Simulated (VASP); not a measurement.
# Ge2Sb2Te5 (P-3m1) in VASP: notebook

Runs on Ge2Sb2Te5. Level: PBE. Tasks: single point.

Program: VASP 6.6.1. These are calculated values, not measurements. Logs are shortened: lines on timing, memory, paths and dates and some standing lists are left out, and cuts for length are marked.

**1. The cell of the first run**

Symmetry: P-3m1, No. 164, trigonal system. Conventional cell: a = 4.476 Å, b = 4.476 Å, c = 16.650 Å, α = 90.00°, β = 90.00°, γ = 120.00°. Ge (site symmetry 3m) has 6 Te at 2.89 to 3.29 Å within 3.8 Å. Within 4.0 Å of Sb (site symmetry 3m) lie 6 Te at 3.04 to 3.19 Å. Within 4.5 Å of Te (site symmetry -3m) lie 6 Sb at 3.19 Å and 12 Te at 4.33 to 4.48 Å. Te (site symmetry 3m) has 3 Sb at 3.04 Å and 3 Ge at 3.29 Å within 4.0 Å. Within 3.8 Å of Te (site symmetry 3m) lie 3 Ge at 2.89 Å.

**2. Single point, PBE**

Contents of INCAR:

```
SYSTEM = Ge2Sb2Te5
PREC = Accurate ; ENCUT = 500
EDIFF = 1E-6 ; ISMEAR = 0
SIGMA = 0.03 ; LREAL = .False.
LASPH = .True. ; NELM = 120
ALGO = Normal ; ISIF = 2
LWAVE = .False. ; LCHARG = .False.
GGA = PE ; NBANDS = 44
GGA_COMPAT = .False.
```

Contents of KPOINTS:

```
Automatic mesh
0
Gamma
  9 9 2
  0 0 0
```

Contents of POSCAR:

```
Ge2Sb2Te5
1.0
    4.4761000000      0.0000000000      0.0000000000
   -2.2380500000      3.8764163099      0.0000000000
    0.0000000000      0.0000000000     16.6498000000
Ge Sb Te
2 2 5
Direct
    0.0000000000      0.0000000000      0.3313200918
    0.0000000000      0.0000000000      0.6686799082
    0.3333333333      0.6666666667      0.1120971408
    0.6666666667      0.3333333333      0.8879028592
    0.0000000000      0.0000000000      0.0000000000
    0.3333333333      0.6666666667      0.7914345914
    0.6666666667      0.3333333333      0.2085654086
    0.3333333333      0.6666666667      0.4096023866
    0.6666666667      0.3333333333      0.5903976134
```

Potentials or basis: VASP PAW PBE potentials, release 64 (Ge_d, Sb, Te).

Started as:

```sh
cat potpaw_PBE.64/Ge_d/POTCAR potpaw_PBE.64/Sb/POTCAR potpaw_PBE.64/Te/POTCAR > POTCAR
mpirun -np 1 vasp_std > vasp.out
```

OUTCAR:

```text
SYSTEM = Ge2Sb2Te5
   PREC = Accurate
   ENCUT = 500
   EDIFF = 1E-6
   ISMEAR = 0
   LREAL = .False.
   LASPH = .True.
   NELM = 120
   ISIF = 2
   GGA = PE

 ion  position               nearest neighbor table
   1  0.000  0.000  0.331-   8 2.89   8 2.89   8 2.89   7 3.29   7 3.29   7 3.29
   2  0.000  0.000  0.669-   9 2.89   9 2.89   9 2.89   6 3.29   6 3.29   6 3.29
   3  0.333  0.667  0.112-   7 3.04   7 3.04   7 3.04   5 3.19   5 3.19   5 3.19
   4  0.667  0.333  0.888-   6 3.04   6 3.04   6 3.04   5 3.19   5 3.19   5 3.19
   5  0.000  0.000  0.000-   3 3.19   4 3.19   4 3.19   3 3.19   4 3.19   3 3.19
   6  0.333  0.667  0.791-   4 3.04   4 3.04   4 3.04   2 3.29   2 3.29   2 3.29
   7  0.667  0.333  0.209-   3 3.04   3 3.04   3 3.04   1 3.29   1 3.29   1 3.29
   8  0.333  0.667  0.410-   1 2.89   1 2.89   1 2.89
   9  0.667  0.333  0.590-   2 2.89   2 2.89   2 2.89

  LATTYP: Found a hexagonal cell.
 ALAT       =     4.4761000000
 C/A-ratio  =     3.7197113559

  Lattice vectors:

 A1 = (   4.4761000000,   0.0000000000,   0.0000000000)
 A2 = (  -2.2380500000,   3.8764163099,   0.0000000000)
 A3 = (   0.0000000000,   0.0000000000,  16.6498000000)

Analysis of symmetry for initial positions (statically):
=====================================================================
 Subroutine PRICEL returns:
 Original cell was already a primitive cell.

 Routine SETGRP: Setting up the symmetry group for a
 hexagonal supercell.

 Subroutine GETGRP returns: Found 12 space group operations
 (whereof 12 operations were pure point group operations)
 out of a pool of 24 trial point group operations.

The static configuration has the point symmetry D_3d.

Analysis of symmetry for dynamics (positions and initial velocities):
=====================================================================
 Subroutine PRICEL returns:
 Original cell was already a primitive cell.

 Routine SETGRP: Setting up the symmetry group for a
 hexagonal supercell.

 Subroutine GETGRP returns: Found 12 space group operations
 (whereof 12 operations were pure point group operations)
 out of a pool of 24 trial point group operations.

The dynamic configuration has the point symmetry D_3d.

 Subroutine INISYM returns: Found 12 space group operations
 (whereof 12 operations are pure point group operations),
 and found     1 'primitive' translations

----------------------------------------------------------------------------------------

                                     Primitive cell

  volume of cell :     288.8945

  direct lattice vectors                    reciprocal lattice vectors
     4.476100000  0.000000000  0.000000000     0.223408771  0.128985114  0.000000000
    -2.238050000  3.876416310  0.000000000     0.000000000  0.257970228  0.000000000
     0.000000000  0.000000000 16.649800000     0.000000000  0.000000000  0.060060782

  length of vectors
     4.476100000  4.476100000 16.649800000     0.257970228  0.257970228  0.060060782

  position of ions in fractional coordinates (direct lattice)
     0.000000000  0.000000000  0.331320092
     0.000000000  0.000000000  0.668679908
     0.333333333  0.666666667  0.112097141
     0.666666667  0.333333333  0.887902859
     0.000000000  0.000000000  0.000000000
     0.333333333  0.666666667  0.791434591
     0.666666667  0.333333333  0.208565409
     0.333333333  0.666666667  0.409602387
     0.666666667  0.333333333  0.590397613

  ion indices of the primitive-cell ions
   primitive index   ion index
                 1           1
                 2           2
                 3           3
                 4           4
                 5           5
                 6           6
                 7           7
                 8           8
                 9           9

----------------------------------------------------------------------------------------

 KPOINTS: Automatic mesh

Automatic generation of k-mesh.
 Grid dimensions read from file:
 generate k-points for:    9    9    2

 Generating k-lattice:

  Cartesian coordinates                     Fractional coordinates (reciprocal lattice)
     0.024823197  0.014331679  0.000000000     0.111111111  0.000000000  0.000000000
     0.000000000  0.028663359  0.000000000     0.000000000  0.111111111  0.000000000
     0.000000000  0.000000000  0.030030391     0.000000000  0.000000000  0.500000000

  Length of vectors
     0.028663359  0.028663359  0.030030391

  Shift w.r.t. Gamma in fractional coordinates (k-lattice)
     0.000000000  0.000000000  0.000000000

 Subroutine IBZKPT returns following result:
 ===========================================

 Found     24 irreducible k-points:

 Following reciprocal coordinates:
            Coordinates               Weight
  0.000000  0.000000  0.000000      1.000000
  0.111111  0.000000  0.000000      6.000000
  0.222222 -0.000000  0.000000      6.000000
  0.333333 -0.000000  0.000000      6.000000
  0.444444 -0.000000  0.000000      6.000000
  0.111111  0.111111  0.000000      6.000000
[... 16 lines left out ...]
  0.333333  0.222222  0.500000     12.000000
  0.333333  0.333333  0.500000      2.000000
   k-points           NKPTS =     24   k-points in BZ     NKDIM =     24   number of bands    NBANDS=     44
   number of dos      NEDOS =    301   number of ions     NIONS =      9
   total plane-waves  NPLWV = 163296
   dimension x,y,z NGX =    36 NGY =   36 NGZ =  126
   dimension x,y,z NGXF=    72 NGYF=   72 NGZF=  252
   ions per type =               2   2   5
   NGX,Y,Z   is equivalent  to a cutoff of  13.37, 13.37, 12.58 a.u.
   NGXF,Y,Z  is equivalent  to a cutoff of  26.74, 26.74, 25.16 a.u.
 SYSTEM =  Ge2Sb2Te5
   PREC   = accura    normal or accurate (medium, high low for compatibility)
   ISTART =      0    job   : 0-new  1-cont  2-samecut
   ICHARG =      2    charge: 1-file 2-atom 10-const
   ISPIN  =      1    spin polarized calculation?
   LNONCOLLINEAR =      F non collinear calculations
   LSORBIT =      F    spin-orbit coupling
   LASPH  =      T    aspherical Exc in radial PAW
   ENCUT  =  500.0 eV  36.75 Ry    6.06 a.u.   8.16  8.16 30.36*2*pi/ulx,y,z
   NELM   =    120;   NELMIN=  2; NELMDL= -5     # of ELM steps
   EDIFF  = 0.1E-05   stopping-criterion for ELM
   LREAL  =      F    real-space projection
   EDIFFG = 0.1E-04   stopping-criterion for IOM
   NSW    =      0    number of steps for IOM
   IBRION =     -1    ionic relax: 0-MD 1-quasi-New 2-CG
   NFREE  =      0    steps in history (QN), initial steepest desc. (CG)
   ISIF   =      2    stress and relaxation
   ISYM   =      2    0-nonsym 1-usesym 2-fastsym
   POTIM  = 0.5000    time-step for ionic-motion
   TEBEG  =    0.0;   TEEND  =   0.0 temperature during run
   PSTRESS=    0.0 pullay stress
   NELECT =      68.0000    total number of electrons
   NUPDOWN=      -1.0000    fix difference up-down
   EMIN   =  10.00;   EMAX   =-10.00  energy-range for DOS
   EFERMI =   0.00;   METHOD = LEGACY
   ISMEAR =     0;   SIGMA  =   0.03  broadening in eV -4-tet -1-fermi 0-gaus
   EFERMI_NEDOS =   21; number of points for ismear=-14 and -15
   IALGO  =     38    algorithm
   IMIX   =      4    mixing-type and parameters
     AMIX     =   0.40;   BMIX     =  1.00
     AMIX_MAG =   1.60;   BMIX_MAG =  1.00
  volume/ion in A,a.u.               =      32.10       216.62
  Fermi-wavevector in a.u.,A,eV,Ry     =   1.010799  1.910133 13.901267  1.021714
  Thomas-Fermi vector in A             =   2.143810
   LORBIT       =      0    0 simple, 1 ext, 2 COOP (PROOUT), +10 PAW based schemes
   GGA     = PE    functional components
   LHFCALC =     F    Hartree Fock is set to
   AEXX    =    0.0000 exact exchange contribution
   IVDW    =     0    specifies the selected vdW correction
   LEPSILON=     F    determine dielectric tensor
   LRPA    =     F    only Hartree local field effects (RPA)
 non-spin polarized calculation
 Gauss-broadening in eV      SIGMA  =   0.03
  energy-cutoff  :      500.00
  volume of cell :      288.89
 maximum number of plane-waves:      7399
 NGX is ok and might be reduce to    36

 number of electron      68.0000019 magnetization

 Free energy of the ion-electron system (eV)
  ---------------------------------------------------
  ext. energy  EPLUGINS =         0.00000000
  ---------------------------------------------------
  free energy    TOTEN  =       -33.53437740 eV

  energy without entropy =      -33.53436240  energy(sigma->0) =      -33.53436990

 E-fermi :   5.3877     XC(G=0):  -9.1470

 val. band max:        5.3248509215   @ k =   0.3333  -0.0000   0.5000
 cond. band min:       5.4432717789   @ k =   0.0000   0.0000   0.0000
 fundamental gap:      0.1184208574
 Fermi energy:         5.3876867343

 k-point     1 :       0.0000    0.0000    0.0000
  band No.  band energies     occupation
      1     -19.2018      2.00000
      2     -19.2018      2.00000
      3     -19.2018      2.00000
      4     -19.2018      2.00000
      5     -19.1949      2.00000
      6     -19.1949      2.00000
[... 36 lines left out ...]
     43       7.3885      0.00000
     44       7.5108      0.00000

 k-point     2 :       0.1111    0.0000    0.0000
  band No.  band energies     occupation
      1     -19.2019      2.00000
      2     -19.2019      2.00000
      3     -19.2016      2.00000
      4     -19.2016      2.00000
      5     -19.1949      2.00000
      6     -19.1949      2.00000
[... 36 lines left out ...]
     43       7.8313      0.00000
     44       7.9587      0.00000

 k-point     3 :       0.2222   -0.0000    0.0000
  band No.  band energies     occupation
      1     -19.2023      2.00000
      2     -19.2023      2.00000
      3     -19.2013      2.00000
      4     -19.2013      2.00000
      5     -19.1951      2.00000
      6     -19.1951      2.00000
[... 976 lines left out ...]
     43       9.1127      0.00000
     44       9.4423      0.00000

 k-point    24 :       0.3333    0.3333    0.5000
  band No.  band energies     occupation
      1     -19.2026      2.00000
      2     -19.2026      2.00000
      3     -19.2012      2.00000
      4     -19.2012      2.00000
      5     -19.1950      2.00000
      6     -19.1950      2.00000
[... 36 lines left out ...]
     43       9.5506      0.00000
     44       9.7659      0.00000

------------------------ aborting loop because EDIFF is reached ----------------------------------------

  FORCE on cell =-STRESS in cart. coord.  units (eV):
  Direction    XX          YY          ZZ          XY          YZ          ZX
  --------------------------------------------------------------------------------------
  -------------------------------------------------------------------------------------
  Total       -3.8758493     -3.8758493      2.7608837      0.0000000      0.0000000     -0.0000000
  in kB      -21.4950399    -21.4950399     15.3115616      0.0000000      0.0000000     -0.0000000
  external PRESSURE =      -9.2261727 kB  Pullay stress =       0.0000000 kB

 VOLUME and BASIS-vectors are now :
 -----------------------------------------------------------------------------
  energy-cutoff  :      500.00
  volume of cell :      288.89
      direct lattice vectors                 reciprocal lattice vectors
     4.476100000  0.000000000  0.000000000     0.223408771  0.128985114  0.000000000
    -2.238050000  3.876416310  0.000000000     0.000000000  0.257970228  0.000000000
     0.000000000  0.000000000 16.649800000     0.000000000  0.000000000  0.060060782

 POSITION                                       TOTAL-FORCE (eV/Angst)
 -----------------------------------------------------------------------------------
      0.00000      0.00000      5.51641        -0.000000      0.000000      0.001599
      0.00000      0.00000     11.13339         0.000000     -0.000000     -0.001599
     -0.00000      2.58428      1.86639        -0.000000      0.000000      0.011097
      2.23805      1.29214     14.78341         0.000000      0.000000     -0.011097
      0.00000      0.00000      0.00000        -0.000000      0.000000      0.000000
     -0.00000      2.58428     13.17723        -0.000000      0.000000     -0.084378
      2.23805      1.29214      3.47257         0.000000     -0.000000      0.084378
     -0.00000      2.58428      6.81980        -0.000000      0.000000      0.214391
      2.23805      1.29214      9.83000         0.000000     -0.000000     -0.214391
 -----------------------------------------------------------------------------------
    total drift:                                0.000000     -0.000000      0.000000

  FREE ENERGIE OF THE ION-ELECTRON SYSTEM (eV)
  ---------------------------------------------------
  free  energy   TOTEN  =       -33.5343774011 eV

  energy  without entropy=      -33.5343624004  energy(sigma->0) =      -33.53436990
```

It took 7.3 min on 1 thread of Oxide Virtual Turin-like, shared host; peak memory 0.53 GiB.

What came out:

- Free energy: -33.5344 eV
- Pressure: -0.9 GPa
- Largest force: 0.214 eV/Å
- Band gap on the k mesh: 0.12 eV (least direct gap 0.26 eV)

Forces in eV/Å, atoms in the order of the input:
```
Ge   0.000  0.000  0.002
Ge   0.000  0.000 -0.002
Sb   0.000  0.000  0.011
Sb   0.000  0.000 -0.011
Te   0.000  0.000  0.000
Te   0.000  0.000 -0.084
Te   0.000  0.000  0.084
Te   0.000  0.000  0.214
Te   0.000  0.000 -0.214
```

Levels at points of the mesh, in eV from the valence-band top:
| k point | band 30 | band 31 | band 32 | band 33 | band 34 | band 35 | band 36 | band 37 | band 38 | band 39 |
| --- | --- | --- | --- | --- | --- | --- | --- | --- | --- | --- |
| (0.00, 0.00, 0.00) | -1.30 | -1.30 | -1.27 | -1.16 | -0.36 | 0.12 | 0.12 | 0.52 | 0.87 | 1.20 |
| (0.00, 0.00, 0.50) | -1.33 | -1.33 | -1.27 | -1.14 | -0.37 | 0.15 | 0.15 | 0.54 | 0.88 | 1.10 |

Caveat: spin-orbit coupling is left out, which moves the levels of the heavy elements; this functional lacks dispersion, which binds layers or chains, so the pressure and a relaxed spacing across them are unreliable. A k mesh can miss the band edges.

**3. Single point, PBE**

This run uses another cell than the first one, of 32.71 Å³/atom.

Contents of INCAR:

```
  ALGO = Normal
  EDIFF = 1E-6
  ENCUT = 500
  GGA = PE
  GGA_COMPAT = False
  ISIF = 2
  ISMEAR = 0
  LASPH = True
  LCHARG = False
  LREAL = False
  LWAVE = False
  NBANDS = 44
  NELM = 120
  PREC = Accurate
  SIGMA = 0.03
```

Contents of KPOINTS:

```
k-points
0
Gamma
  9 9 2
```

POSCAR, as its differences from that of step 2:

```diff
@@ -2,5 +2,5 @@
 1.0
-    4.4761000000      0.0000000000      0.0000000000
-   -2.2380500000      3.8764163099      0.0000000000
-    0.0000000000      0.0000000000     16.6498000000
+    4.3340000000      0.0000000000      0.0000000000
+   -2.1670000000      3.7533541000      0.0000000000
+    0.0000000000      0.0000000000     18.0976006795
 Ge Sb Te
```

Potentials or basis: VASP PAW PBE potentials, release 64 (Ge_d, Sb, Te).

Started as:

```sh
cat potpaw_PBE.64/Ge_d/POTCAR potpaw_PBE.64/Sb/POTCAR potpaw_PBE.64/Te/POTCAR > POTCAR
mpirun -np 1 vasp_std > vasp.out
```

Wall time 7.7 min (1 thread of Oxide Virtual Turin-like, shared host); peak memory 0.51 GiB.

It converged, with:

* Free energy: -33.8049 eV
* Pressure: -1.5 GPa
* Largest force: 0.142 eV/Å
* Band gap on the k mesh: 0.19 eV (least direct gap 0.24 eV)

Forces in eV/Å, atoms in the order of the input:
```
Ge   0.000  0.000  0.101
Ge   0.000  0.000 -0.101
Sb   0.000  0.000  0.051
Sb   0.000  0.000 -0.051
Te   0.000  0.000  0.000
Te   0.000  0.000  0.142
Te   0.000  0.000 -0.142
Te   0.000  0.000 -0.115
Te   0.000  0.000  0.115
```

Stress tensor (GPa, compression positive):
```
-1.67  0.00  0.00
 0.00 -1.67  0.00
 0.00  0.00 -1.05
```

Levels at points of the mesh, in eV from the valence-band top:
| k point | band 31 | band 32 | band 33 | band 34 | band 35 | band 36 | band 37 | band 38 |
| --- | --- | --- | --- | --- | --- | --- | --- | --- |
| (0.00, 0.00, 0.00) | -1.25 | -1.23 | -1.10 | -0.10 | 0.22 | 0.22 | 0.26 | 1.10 |
| (0.00, 0.00, 0.50) | -1.29 | -1.29 | -1.00 | -0.10 | 0.24 | 0.24 | 0.26 | 1.08 |

Caveat: spin-orbit coupling is left out, which moves the levels of the heavy elements; this functional lacks dispersion, which binds layers or chains, so the pressure and a relaxed spacing across them are unreliable.
